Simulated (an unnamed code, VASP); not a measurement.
PbS: VASP beside the unnamed code

```
Pb S
1.0
     0.02362    2.94598    2.92237
     2.94598    0.02362    2.92237
     2.96960    2.96960    0.00000
Pb S
1 1
Direct
  0.00000 0.00000 0.00000
  0.50000 0.50000 0.50000
```

Change from the starting cell: strained cell.

Alike in both runs: task relaxation of the atoms; functional PBEsol; k mesh 10 × 10 × 10; occupations gaussian, width 0.01 eV; no spin polarisation.

```csv
,VASP,unnamed code
version,VASP 6.6.1,unnamed code
potentials or method,"VASP PAW PBE potentials, release 64 (Pb_d, S)","scalar-relativistic, plane waves, PAW"
plane-wave cutoff (eV),450,420
valence electrons in the cell,20,20
```

|  | VASP | unnamed code | unnamed code less VASP |
| --- | --- | --- | --- |
| gap on the k mesh at the Fermi level, each at its own relaxed structure (eV) | 0.06 | 0.07 | +0.002 |

VASP's potentials were made for PBE, not for PBEsol, and the unnamed code warns of the same on its side. The unnamed code's warnings: stress scf threshold loose.

Neither program's run includes spin-orbit coupling. Noted on VASP's run: the relaxation stopped at its first step, so nothing moved.

Time and hardware:

|  | VASP | unnamed code |
| --- | --- | --- |
| wall time | not given | 4.1 s |
| run on | 1 core | 4 threads |
| processor | Intel Xeon 8259CL | Arm Neoverse N1 |
| launch command | `mpirun -np 1 vasp_std > vasp.out` | `dft run input.yaml --threads 4 --pin off --max-ram 10240MiB --backend cpu --events-out ev --progress --plain --runs-dir out` |

Each time is that of a single run on a host shared with other jobs, which can slow it. The unnamed code's time covers its whole relaxation. The unnamed code was a development build. These times show the scale of the cost.
